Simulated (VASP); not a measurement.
## SiC: relaxation of cell and atoms with RPBE

Crystal: SiC.

```
CELL_PARAMETERS angstrom
3.07662 0.00000 0.00000
-1.53831 2.66443 0.00000
0.00000 0.00000 15.09808
ATOMIC_POSITIONS crystal
Si 0.33333 0.66667 0.83299
Si 0.66667 0.33333 0.33299
Si 0.66667 0.33333 0.66650
Si 0.33333 0.66667 0.16650
Si 0.00000 0.00000 0.49973
Si 0.00000 0.00000 0.99973
C 0.00000 0.00000 0.87437
C 0.00000 0.00000 0.37437
C 0.33333 0.66667 0.70800
C 0.66667 0.33333 0.20800
C 0.66667 0.33333 0.54152
C 0.33333 0.66667 0.04152
```

```json
{"Program": "VASP 6.6.1", "Task": "relaxation of cell and atoms", "Functional": "RPBE", "Potentials or basis": "VASP PAW PBE potentials, release 64 (Si, C)", "Cutoff": "600 eV", "k mesh": "12 × 12 × 2", "Occupations": "gaussian, width 0.02 eV", "Spin": "no spin polarisation", "Dipole correction": "no", "Further INCAR settings": "ALGO = Normal; EDIFF = 1e-07; IBRION = 2; EDIFFG = -0.002; NSW = 100; ISIF = 3"}
```

- Relaxed volume: 10.63 Å³/atom
- Relaxed cell: a = 3.108 Å, b = 3.108 Å, c = 15.248 Å, α = 90.00°, β = 90.00°, γ = 120.00°
- Space group after relaxing (to 0.1 Å): P6_3mc (No. 186)
- Energy gained by relaxing: 6.2 meV/atom
- Ionic steps: 8
- Pressure after relaxing: 0.0 GPa
- Band gap on the k mesh: 2.05 eV (least direct gap 3.13 eV)

Step by step:
| step | energy change (eV) | largest force (eV/Å) | pressure (GPa) | volume (Å³) |
| --- | --- | --- | --- | --- |
| 1 | 0.0000 | 0.0133 | 6.52 | 123.77 |
| 2 | -0.0007 | 0.0285 | -5.85 | 131.43 |
| 3 | -0.0743 | 0.0092 | -0.02 | 127.53 |
| 4 | -0.0742 | 0.0088 | 0.10 | 127.45 |
| 5 | -0.0742 | 0.0080 | 0.10 | 127.46 |
| 6 | -0.0743 | 0.0011 | 0.10 | 127.46 |
| 7 | -0.0743 | 0.0007 | 0.06 | 127.48 |
| 8 | -0.0743 | 0.0002 | 0.00 | 127.52 |

Final structure:
```
Si C
1.0
     3.10757    0.00000    0.00000
    -1.55379    2.69124    0.00000
     0.00000    0.00000   15.24762
Si C
6 6
Direct
  0.33333 0.66667 0.83300
  0.66667 0.33333 0.33300
  0.66667 0.33333 0.66650
  0.33333 0.66667 0.16650
  0.00000 0.00000 0.49972
  0.00000 0.00000 0.99972
  0.00000 0.00000 0.87437
  0.00000 0.00000 0.37437
  0.33333 0.66667 0.70800
  0.66667 0.33333 0.20800
  0.66667 0.33333 0.54151
  0.33333 0.66667 0.04151
```

Levels at points of the mesh, in eV from the valence-band top:
```csv
k point,band 20,band 21,band 22,band 23,band 24,band 25,band 26,band 27,band 28,band 29
"(0.00, 0.00, 0.00)",-0.30,-0.30,-0.03,0.00,0.00,4.99,5.16,5.56,6.02,6.06
"(0.50, 0.00, 0.00)",-2.22,-1.78,-1.75,-1.63,-1.09,2.05,2.23,3.20,3.87,4.56
"(0.00, 0.00, 0.50)",-0.63,-0.09,-0.09,-0.09,-0.09,5.05,5.05,5.79,5.79,6.39
"(0.50, 0.00, 0.50)",-2.31,-1.69,-1.69,-1.29,-1.29,2.08,2.08,3.42,3.42,4.74
```

Run time: 14 min on 1 thread of Oxide Virtual Turin-like Processor, on a shared host, peak memory 0.35 GiB.

Caveat: the PAW data sets were made with another functional, which shifts forces and pressure a little. A k mesh can miss the band edges.
